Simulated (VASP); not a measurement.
# I: single point with PBE

I:

```
CELL_PARAMETERS angstrom
0.00000 2.36560 3.90984
2.19225 0.00000 3.90984
2.19225 2.36560 0.00000
ATOMIC_POSITIONS crystal
I 0.00000 0.00000 0.00000
```

* Program: VASP 6.6.1
* Task: single point
* Functional: PBE
* Potentials or basis: VASP PAW PBE potentials, release 64 (I)
* Cutoff: 520 eV
* k mesh: 6 × 6 × 6
* Occupations: fermi-dirac, width 0.02 eV
* Spin: no spin polarisation
* Dipole correction: no
* Further INCAR settings: ALGO = Normal; EDIFF = 1e-07; NBANDS = 10

- Pressure: 0.6 GPa
- Band gap on the k mesh: zero (an odd number of electrons rules out a gap without spin polarisation)

Stress tensor (GPa, compression positive):
```
0.61 0.00 0.00
0.00 0.27 0.00
0.00 0.00 0.82
```

Levels at points of the mesh, in eV from the Fermi level:
| k point | band 2 | band 3 | band 4 | band 5 | band 6 | band 7 |
| --- | --- | --- | --- | --- | --- | --- |
| (0.00, 0.00, 0.00) | -1.63 | 1.07 | 1.37 | 4.85 | 7.79 | 8.51 |
| (0.50, 0.00, 0.00) | -4.90 | -1.42 | 2.02 | 5.10 | 9.40 | 10.97 |
| (0.50, 0.50, 0.00) | -3.75 | 0.85 | 1.17 | 7.27 | 7.59 | 11.02 |
| (0.50, 0.00, 0.50) | -4.08 | -3.17 | -0.17 | 4.28 | 6.91 | 9.88 |
| (0.00, 0.50, 0.50) | -3.77 | -3.47 | -0.46 | 4.22 | 6.06 | 10.62 |

Run time: 7 s on 1 thread of Intel(R) Xeon(R) 6975P-C (Granite Rapids), on a shared host, peak memory 0.17 GiB.

Caveat: spin-orbit coupling is left out, which moves the levels of the heavy elements; an odd number of electrons without spin polarisation forces a metal; a magnetic or distorted state may lie lower.
